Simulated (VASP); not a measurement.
Runs of VASP 6.6.1 on SiW (CsCl type). The structure is that of space group Pm-3m (No. 221), or close to it. The cells are those of the table. 

```csv
task,cell,cutoff (eV),smearing,gap on the mesh (eV),pressure (GPa)
single point,"a = 3.057 Å, 2 atoms",500,fermi-dirac 0.28 eV,none,1.4
single point,"a = 3.103, b = 3.103, c = 3.057 Å, 2 atoms",500,fermi-dirac 0.03 eV,none,-6.0
single point,"a = 3.057 Å, 2 atoms",500,methfessel-paxton 0.2 eV,none,(b)
electric field gradients,"a = 3.072, b = 3.072, c = 3.027 Å, 2 atoms",400,fermi-dirac 0.03 eV,none,(a)
single point,"a = 3.057 Å, 2 atoms",500,fermi-dirac 0.15 eV,none,0.7
```

Alike in all rows: level PBE; potentials or basis VASP PAW PBE potentials, release 64 (W_sv, Si); no spin polarisation; k mesh 11 × 11 × 11.

**Question.** Fill in the values left out.

**Answer.** (a) 0.2; (b) 0.3.

Caveats: spin-orbit coupling is left out, which moves the levels of the heavy elements; so wide a smearing shifts energies and pressures (at least some runs); the cell stands under tension (at least some runs).

A k mesh can miss the band edges, and the runs leave out spin-orbit coupling on W.

A gap of «none» marks levels without a gap at the run's occupations.

Timing: 5 timed runs behind this (inputs of 2 atoms) took 9.3 to 30 s of wall time each (median 21 s), on one MPI rank of Intel Xeon (Emerald Rapids) or Intel Xeon 8481C. Launch command: `mpirun -np 1 vasp_std > vasp.out`. The hosts were shared, so the times are rough.
